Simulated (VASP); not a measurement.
# BN (P6_3/mmc) in VASP: notebook

BN is run at these levels: PBE; tasks: single point.

Program: VASP 6.6.1. These are calculated values, not measurements. Logs are shortened: lines on timing, memory, paths and dates and some standing lists are left out, and cuts for length are marked.

## (1) The cell of the first run

The structure is hexagonal, space group P6_3/mmc (No. 194). The conventional cell has a = 2.441 Å, b = 2.441 Å, c = 6.661 Å, α = 90.00°, β = 90.00°, γ = 120.00°. B (site symmetry -6m2) has 3 N at 1.41 Å within 1.9 Å. N (site symmetry -6m2) has 3 B at 1.41 Å within 1.9 Å.

## (2) Single point, PBE (strain -0.025 along x and y, +0.000 along z)

INCAR

```
PREC = Accurate ; ENCUT = 600
EDIFF = 1E-6 ; ISMEAR = 0
SIGMA = 0.05 ; LREAL = False
LASPH = True ; NELM = 120
ALGO = Normal ; ISIF = 2
LWAVE = False ; LCHARG = True
GGA = PE ; LELF = True
LVHAR = True ; NBANDS = 16
GGA_COMPAT = False
```

KPOINTS

```
regular mesh
0
Gamma
  12 12 4
```

POSCAR

```
BN
1.0
    2.4413919117      0.0000000000      0.0000000000
   -1.2206959559      2.1143074161      0.0000000000
    0.0000000000      0.0000000000      6.6612000000
B N
2 2
Direct
    0.3333333333      0.6666666667      0.2500000000
    0.6666666667      0.3333333333      0.7500000000
    0.3333333333      0.6666666667      0.7500000000
    0.6666666667      0.3333333333      0.2500000000
```

Potentials or basis: VASP PAW PBE potentials, release 64 (B, N).

On the command line:

```bash
> cat potpaw_PBE.64/B/POTCAR potpaw_PBE.64/N/POTCAR > POTCAR
> mpirun -np 1 vasp_std > vasp.out
```

OUTCAR:

```text
PREC = Accurate
   ENCUT = 600
   EDIFF = 1E-6
   ISMEAR = 0
   LREAL = False
   LASPH = True
   NELM = 120
   ISIF = 2
   GGA = PE

 ion  position               nearest neighbor table
   1  0.333  0.667  0.250-   4 1.41   4 1.41   4 1.41
   2  0.667  0.333  0.750-   3 1.41   3 1.41   3 1.41
   3  0.333  0.667  0.750-   2 1.41   2 1.41   2 1.41
   4  0.667  0.333  0.250-   1 1.41   1 1.41   1 1.41

  LATTYP: Found a hexagonal cell.
 ALAT       =     2.4413919117
 C/A-ratio  =     2.7284435441

  Lattice vectors:

 A1 = (   2.4413919117,   0.0000000000,   0.0000000000)
 A2 = (  -1.2206959559,   2.1143074161,   0.0000000000)
 A3 = (   0.0000000000,   0.0000000000,   6.6612000000)

Analysis of symmetry for initial positions (statically):
=====================================================================
 Subroutine PRICEL returns:
 Original cell was already a primitive cell.

 Routine SETGRP: Setting up the symmetry group for a
 hexagonal supercell.

 Subroutine GETGRP returns: Found 24 space group operations
 (whereof 12 operations were pure point group operations)
 out of a pool of 24 trial point group operations.

The static configuration has the point symmetry D_3d.
 The point group associated with its full space group is D_6h.

Analysis of symmetry for dynamics (positions and initial velocities):
=====================================================================
 Subroutine PRICEL returns:
 Original cell was already a primitive cell.

 Routine SETGRP: Setting up the symmetry group for a
 hexagonal supercell.

 Subroutine GETGRP returns: Found 24 space group operations
 (whereof 12 operations were pure point group operations)
 out of a pool of 24 trial point group operations.

The dynamic configuration has the point symmetry D_3d.
 The point group associated with its full space group is D_6h.

 Subroutine INISYM returns: Found 24 space group operations
 (whereof 12 operations are pure point group operations),
 and found     1 'primitive' translations

----------------------------------------------------------------------------------------

                                     Primitive cell

  volume of cell :      34.3841

  direct lattice vectors                    reciprocal lattice vectors
     2.441391912  0.000000000  0.000000000     0.409602406  0.236484059  0.000000000
    -1.220695956  2.114307416  0.000000000     0.000000000  0.472968118  0.000000000
     0.000000000  0.000000000  6.661200000     0.000000000  0.000000000  0.150123101

  length of vectors
     2.441391912  2.441391912  6.661200000     0.472968118  0.472968118  0.150123101

  position of ions in fractional coordinates (direct lattice)
     0.333333333  0.666666667  0.250000000
     0.666666667  0.333333333  0.750000000
     0.333333333  0.666666667  0.750000000
     0.666666667  0.333333333  0.250000000

  ion indices of the primitive-cell ions
   primitive index   ion index
                 1           1
                 2           2
                 3           3
                 4           4

----------------------------------------------------------------------------------------

 KPOINTS: regular mesh

Automatic generation of k-mesh.
 Grid dimensions read from file:
 generate k-points for:   12   12    4

 Generating k-lattice:

  Cartesian coordinates                     Fractional coordinates (reciprocal lattice)
     0.034133534  0.019707005  0.000000000     0.083333333  0.000000000  0.000000000
     0.000000000  0.039414010  0.000000000     0.000000000  0.083333333  0.000000000
     0.000000000  0.000000000  0.037530775     0.000000000  0.000000000  0.250000000

  Length of vectors
     0.039414010  0.039414010  0.037530775

  Shift w.r.t. Gamma in fractional coordinates (k-lattice)
     0.000000000  0.000000000  0.000000000

 Subroutine IBZKPT returns following result:
 ===========================================

 Found     57 irreducible k-points:

 Following reciprocal coordinates:
            Coordinates               Weight
  0.000000  0.000000  0.000000      1.000000
  0.083333 -0.000000  0.000000      6.000000
  0.166667 -0.000000  0.000000      6.000000
  0.250000  0.000000  0.000000      6.000000
  0.333333 -0.000000  0.000000      6.000000
  0.416667  0.000000  0.000000      6.000000
[... 16 lines left out ...]
  0.250000  0.000000  0.250000     12.000000
  0.333333 -0.000000  0.250000     12.000000
 [... further k-points ...]
   k-points           NKPTS =     57   k-points in BZ     NKDIM =     57   number of bands    NBANDS=     16
   number of dos      NEDOS =    301   number of ions     NIONS =      4
   total plane-waves  NPLWV =  21600
   dimension x,y,z NGX =    20 NGY =   20 NGZ =   54
   dimension x,y,z NGXF=    40 NGYF=   40 NGZF=  108
   ions per type =               2   2
   NGX,Y,Z   is equivalent  to a cutoff of  13.62, 13.62, 13.48 a.u.
   NGXF,Y,Z  is equivalent  to a cutoff of  27.24, 27.24, 26.95 a.u.
 SYSTEM =  unknown system
   PREC   = accura    normal or accurate (medium, high low for compatibility)
   ISTART =      0    job   : 0-new  1-cont  2-samecut
   ICHARG =      2    charge: 1-file 2-atom 10-const
   ISPIN  =      1    spin polarized calculation?
   LNONCOLLINEAR =      F non collinear calculations
   LSORBIT =      F    spin-orbit coupling
   LASPH  =      T    aspherical Exc in radial PAW
   ENCUT  =  600.0 eV  44.10 Ry    6.64 a.u.   4.88  4.88 13.30*2*pi/ulx,y,z
   NELM   =    120;   NELMIN=  2; NELMDL= -5     # of ELM steps
   EDIFF  = 0.1E-05   stopping-criterion for ELM
   LREAL  =      F    real-space projection
   EDIFFG = 0.1E-04   stopping-criterion for IOM
   NSW    =      0    number of steps for IOM
   IBRION =     -1    ionic relax: 0-MD 1-quasi-New 2-CG
   NFREE  =      0    steps in history (QN), initial steepest desc. (CG)
   ISIF   =      2    stress and relaxation
   ISYM   =      2    0-nonsym 1-usesym 2-fastsym
   POTIM  = 0.5000    time-step for ionic-motion
   TEBEG  =    0.0;   TEEND  =   0.0 temperature during run
   PSTRESS=    0.0 pullay stress
   NELECT =      16.0000    total number of electrons
   NUPDOWN=      -1.0000    fix difference up-down
   EMIN   =  10.00;   EMAX   =-10.00  energy-range for DOS
   EFERMI =   0.00;   METHOD = LEGACY
   ISMEAR =     0;   SIGMA  =   0.05  broadening in eV -4-tet -1-fermi 0-gaus
   EFERMI_NEDOS =   21; number of points for ismear=-14 and -15
   IALGO  =     38    algorithm
   IMIX   =      4    mixing-type and parameters
     AMIX     =   0.40;   BMIX     =  1.00
     AMIX_MAG =   1.60;   BMIX_MAG =  1.00
  volume/ion in A,a.u.               =       8.60        58.01
  Fermi-wavevector in a.u.,A,eV,Ry     =   1.268612  2.397329 21.896893  1.609376
  Thomas-Fermi vector in A             =   2.401697
   LORBIT       =      0    0 simple, 1 ext, 2 COOP (PROOUT), +10 PAW based schemes
   GGA     = PE    functional components
   LHFCALC =     F    Hartree Fock is set to
   AEXX    =    0.0000 exact exchange contribution
   IVDW    =     0    specifies the selected vdW correction
   LEPSILON=     F    determine dielectric tensor
   LRPA    =     F    only Hartree local field effects (RPA)
 non-spin polarized calculation
 Gauss-broadening in eV      SIGMA  =   0.05
  energy-cutoff  :      600.00
  volume of cell :       34.38
 maximum number of plane-waves:      1170
 NGX is ok and might be reduce to    20

 number of electron      16.0000000 magnetization

 Free energy of the ion-electron system (eV)
  ---------------------------------------------------
  ext. energy  EPLUGINS =         0.00000000
  ---------------------------------------------------
  free energy    TOTEN  =       -34.95352172 eV

  energy without entropy =      -34.95352172  energy(sigma->0) =      -34.95352172

 E-fermi :   2.8083     XC(G=0): -10.2042

 val. band max:        2.5804967852   @ k =   0.3333   0.3333   0.5000
 cond. band min:       6.9828400520   @ k =   0.5000   0.0000   0.0000
 fundamental gap:      4.4023432668
 Fermi energy:         2.8082510352

 k-point     1 :       0.0000    0.0000    0.0000
  band No.  band energies     occupation
      1     -15.6727      2.00000
      2     -15.3929      2.00000
      3      -4.0057      2.00000
      4      -1.9653      2.00000
      5       1.3459      2.00000
      6       1.3459      2.00000
[... 8 lines left out ...]
     15      16.0413      0.00000
     16      16.5217      0.00000

 k-point     2 :       0.0833   -0.0000    0.0000
  band No.  band energies     occupation
      1     -15.5293      2.00000
      2     -15.2539      2.00000
      3      -3.8076      2.00000
      4      -1.7852      2.00000
      5       0.7693      2.00000
      6       0.7961      2.00000
[... 8 lines left out ...]
     15      15.9702      0.00000
     16      16.4575      0.00000

 k-point     3 :       0.1667   -0.0000    0.0000
  band No.  band energies     occupation
      1     -15.1060      2.00000
      2     -14.8440      2.00000
      3      -3.2200      2.00000
      4      -1.2548      2.00000
      5      -0.7020      2.00000
      6      -0.6692      2.00000
[... 8 lines left out ...]
     15      17.2602      0.00000
     16      17.5117      0.00000

 k-point     4 :       0.2500    0.0000    0.0000
  band No.  band energies     occupation
      1     -14.4289      2.00000
      2     -14.1906      2.00000
      3      -2.5840      2.00000
      4      -2.5313      2.00000
      5      -2.2685      2.00000
      6      -0.4121      2.00000
[... 8 lines left out ...]
     15      18.7006      0.00000
     16      19.6058      0.00000
[... 324 lines left out ...]
 k-point    22 :       0.1667   -0.0000    0.2500
  band No.  band energies     occupation
      1     -15.0694      2.00000
      2     -14.8843      2.00000
      3      -2.9799      2.00000
      4      -1.6140      2.00000
      5      -0.6925      2.00000
      6      -0.6614      2.00000
[... 8 lines left out ...]
     15      17.1702      0.00000
     16      17.2443      0.00000

 k-point    23 :       0.2500    0.0000    0.2500
  band No.  band energies     occupation
      1     -14.3955      2.00000
      2     -14.2270      2.00000
      3      -2.5940      2.00000
      4      -2.5458      2.00000
      5      -2.0171      2.00000
      6      -0.7282      2.00000
[... 8 lines left out ...]
     15      19.6202      0.00000
     16      19.6963      0.00000

 k-point    24 :       0.3333   -0.0000    0.2500
  band No.  band energies     occupation
      1     -13.5359      2.00000
      2     -13.3942      2.00000
      3      -4.4648      2.00000
      4      -4.4135      2.00000
      5      -1.0734      2.00000
      6      -1.0362      2.00000
[... 8 lines left out ...]
     15      20.1573      0.00000
     16      22.3702      0.00000

 [... further k-points ...]
[... 5 lines left out ...]
  --------------------------------------------------------------------------------------
  -------------------------------------------------------------------------------------
  Total        7.3707340      7.3707340      0.5945626     -0.0000000      0.0000000      0.0000000
  in kB      343.4497581    343.4497580     27.7044834     -0.0000000      0.0000000      0.0000000
  external PRESSURE =     238.2013332 kB  Pullay stress =       0.0000000 kB

 VOLUME and BASIS-vectors are now :
 -----------------------------------------------------------------------------
  energy-cutoff  :      600.00
  volume of cell :       34.38
      direct lattice vectors                 reciprocal lattice vectors
     2.441391912  0.000000000  0.000000000     0.409602406  0.236484059  0.000000000
    -1.220695956  2.114307416  0.000000000     0.000000000  0.472968118  0.000000000
     0.000000000  0.000000000  6.661200000     0.000000000  0.000000000  0.150123101

 POSITION                                       TOTAL-FORCE (eV/Angst)
 -----------------------------------------------------------------------------------
     -0.00000      1.40954      1.66530        -0.000000      0.000000      0.000000
      1.22070      0.70477      4.99590         0.000000     -0.000000      0.000000
     -0.00000      1.40954      4.99590         0.000000     -0.000000      0.000000
      1.22070      0.70477      1.66530        -0.000000      0.000000      0.000000
 -----------------------------------------------------------------------------------
    total drift:                               -0.000000      0.000000      0.000000

  FREE ENERGIE OF THE ION-ELECTRON SYSTEM (eV)
  ---------------------------------------------------
  free  energy   TOTEN  =       -34.9535217204 eV

  energy  without entropy=      -34.9535217204  energy(sigma->0) =      -34.95352172
```

Run time: 18 s. Hardware: 1 thread of Intel Xeon 8481C, shared host; peak memory 0.17 GiB.

Results:

```yaml
Free_energy: -34.9535 eV
Pressure: 23.8 GPa
Band_gap_on_the_k_mesh: 4.40 eV (least direct gap 4.84 eV)
```

Caveat: the cell differs from its parent crystal (strain -0.025 along x and y, +0.000 along z); the stress differs along the axes, from 3 to 34 GPa; this functional lacks dispersion, which binds layers or chains, so the pressure and a relaxed spacing across them are unreliable. A k mesh can miss the band edges.

## (3) Single point, PBE (strain -0.025 along x and y, +0.050 along z)

INCAR

```
PREC = Accurate
ENCUT = 600
EDIFF = 1E-6
ISMEAR = 0
SIGMA = 0.05
LREAL = F
LASPH = T
NELM = 120
ALGO = Normal
ISIF = 2
LWAVE = F
LCHARG = F
GGA = PE
NBANDS = 16
GGA_COMPAT = F
```

KPOINTS is that of step 2.

Changes to POSCAR since step 2:

```diff
@@ -4,3 +4,3 @@
    -1.2206959559      2.1143074161      0.0000000000
-    0.0000000000      0.0000000000      6.6612000000
+    0.0000000000      0.0000000000      6.9942600000
 B N
```

Potentials or basis: VASP PAW PBE potentials, release 64 (B, N).

On the command line:

```bash
> cat potpaw_PBE.64/B/POTCAR potpaw_PBE.64/N/POTCAR > POTCAR
> mpirun -np 1 vasp_std > vasp.out
```

It took 29 s on 1 thread of Intel Xeon 8481C, shared host; peak memory 0.17 GiB.

The run converged. Its results:

```yaml
Free_energy: -34.9781 eV
Pressure: 22.3 GPa
Band_gap_on_the_k_mesh: 4.48 eV (least direct gap 4.85 eV)
```

Stress tensor (GPa, compression positive):
```
32.71  0.00  0.00
 0.00 32.71  0.00
 0.00  0.00  1.41
```

Levels at points of the mesh, in eV from the valence-band top:
| k point | band 5 | band 6 | band 7 | band 8 | band 9 | band 10 | band 11 | band 12 |
| --- | --- | --- | --- | --- | --- | --- | --- | --- |
| (0.00, 0.00, 0.00) | -1.24 | -1.24 | -1.22 | -1.22 | 4.93 | 9.84 | 12.21 | 12.21 |
| (0.50, 0.00, 0.00) | -4.25 | -4.22 | -1.36 | -0.63 | 4.48 | 5.59 | 10.18 | 10.82 |
| (0.00, 0.00, 0.50) | -1.23 | -1.23 | -1.23 | -1.23 | 7.06 | 7.06 | 12.25 | 12.25 |
| (0.50, 0.00, 0.50) | -4.23 | -4.23 | -0.99 | -0.99 | 4.90 | 4.90 | 10.67 | 10.67 |

Caveat: the cell differs from its parent crystal (strain -0.025 along x and y, +0.050 along z); the stress differs along the axes, from 1 to 33 GPa; this functional lacks dispersion, which binds layers or chains, so the pressure and a relaxed spacing across them are unreliable.

## (4) Single point, PBE (strain -0.050 along x and y, +0.050 along z)

INCAR

```
SYSTEM = BN
  PREC = Accurate
  ENCUT = 600
  EDIFF = 1E-6
  ISMEAR = 0
  SIGMA = 0.05
  LREAL = .FALSE.
  LASPH = .TRUE.
  NELM = 120
  ALGO = Normal
  ISIF = 2
  LWAVE = .FALSE.
  LCHARG = .FALSE.
  GGA = PE
  NBANDS = 16
  GGA_COMPAT = .FALSE.
```

KPOINTS

```
Automatic mesh
0
G
  12 12 4
  0 0 0
```

Changes to POSCAR since step 3:

```diff
@@ -2,4 +2,4 @@
 1.0
-    2.4413919117      0.0000000000      0.0000000000
-   -1.2206959559      2.1143074161      0.0000000000
+    2.3787921191      0.0000000000      0.0000000000
+   -1.1893960596      2.0600944054      0.0000000000
     0.0000000000      0.0000000000      6.9942600000
```

On the command line:

```bash
> cat potpaw_PBE.64/B/POTCAR potpaw_PBE.64/N/POTCAR > POTCAR
> mpirun -np 1 vasp_std > vasp.out
```

It took 29 s on 1 thread of Intel Xeon (Emerald Rapids), shared host; peak memory 0.17 GiB.

Results (log left out):

```yaml
Free_energy: -34.3983 eV
Pressure: 47.0 GPa
Band_gap_on_the_k_mesh: 4.61 eV (least direct gap 5.05 eV)
```

Stress tensor (GPa, compression positive):
```
69.81  0.00  0.00
 0.00 69.81  0.00
 0.00  0.00  1.47
```

Levels at points of the mesh, in eV from the valence-band top:
| k point | band 5 | band 6 | band 7 | band 8 | band 9 | band 10 | band 11 | band 12 |
| --- | --- | --- | --- | --- | --- | --- | --- | --- |
| (0.00, 0.00, 0.00) | -1.12 | -1.12 | -1.11 | -1.11 | 4.84 | 9.89 | 12.90 | 12.90 |
| (0.50, 0.00, 0.00) | -4.37 | -4.34 | -1.43 | -0.73 | 4.61 | 5.74 | 10.86 | 11.72 |
| (0.00, 0.00, 0.50) | -1.12 | -1.12 | -1.12 | -1.12 | 7.00 | 7.00 | 12.94 | 12.94 |
| (0.50, 0.00, 0.50) | -4.35 | -4.35 | -1.08 | -1.08 | 5.04 | 5.04 | 11.49 | 11.49 |

Caveat: the cell differs from its parent crystal (strain -0.050 along x and y, +0.050 along z); the stress differs along the axes, from 1 to 70 GPa; this functional lacks dispersion, which binds layers or chains, so the pressure and a relaxed spacing across them are unreliable. A k mesh can miss the band edges.

## (5) Overview

| cell | gap on the mesh (eV) | pressure (GPa) |
| --- | --- | --- |
| a = 2.441, b = 2.441, c = 6.661 Å, angles 90.0, 90.0, 120.0°, 4 atoms | 4.40 | 23.8 |
| a = 2.441, b = 2.441, c = 6.994 Å, angles 90.0, 90.0, 120.0°, 4 atoms | 4.48 | 22.3 |
| a = 2.379, b = 2.379, c = 6.994 Å, angles 90.0, 90.0, 120.0°, 4 atoms | 4.61 | 47.0 |

Alike in all rows: task single point; level PBE; potentials or basis VASP PAW PBE potentials, release 64 (B, N); no spin polarisation; k mesh 12 × 12 × 4; cutoff (eV) 600; smearing gaussian 0.05 eV.

Caveats: this functional lacks dispersion, which binds layers or chains, so the pressure and a relaxed spacing across them are unreliable; the stress differs along the axes, from 3 to 34 GPa (at least some runs); the stress differs along the axes, from 1 to 33 GPa (at least some runs); the stress differs along the axes, from 1 to 70 GPa (at least some runs).

Total energies depend on the potentials used, so only differences within one code and one set of settings carry meaning.
